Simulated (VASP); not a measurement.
Runs of VASP 6.6.1 on Mg. The structure is that of space group Im-3m (No. 229), or close to it. The cells are those of the table. 

```csv
task,cell,cutoff (eV),gap on the mesh (eV),pressure (GPa)
electric field gradients,"a = 2.532 Å, angles 108.7, 108.7, 111.1°, 1 atom",520,none,68.8
electric field gradients,"a = 2.540 Å, angles 108.9°, 1 atom",520,none,61.6
electric field gradients,"a = 2.566 Å, angles 109.7°, 1 atom",520,none,(a)
electric field gradients,"a = 2.532 Å, angles 108.6°, 1 atom",520,none,61.7
single point,"a = 2.532 Å, angles 108.6°, 1 atom",600,none,61.7
```

Alike in all rows: level PBEsol; potentials or basis VASP PAW PBE potentials, release 64 (Mg); no spin polarisation; k mesh 16 × 16 × 16; smearing fermi-dirac 0.05 eV.

Problem. Fill in the values left out.

Solution. (a) 61.5.

Caveats: the cell stands under pressure; the PAW data sets were made with another functional, which shifts forces and pressure a little.

A gap of «none» marks levels without a gap at the run's occupations.

Time and hardware: 5 timed runs behind this needed 18 to 38 s of wall time each (median 23 s), on one MPI rank of Intel Xeon (Emerald Rapids) or Intel Xeon 8481C. For example: PBEsol single point, 38 s. Launch command: `mpirun -np 1 vasp_std > vasp.out`. The hosts were shared with other jobs, which can slow a run.
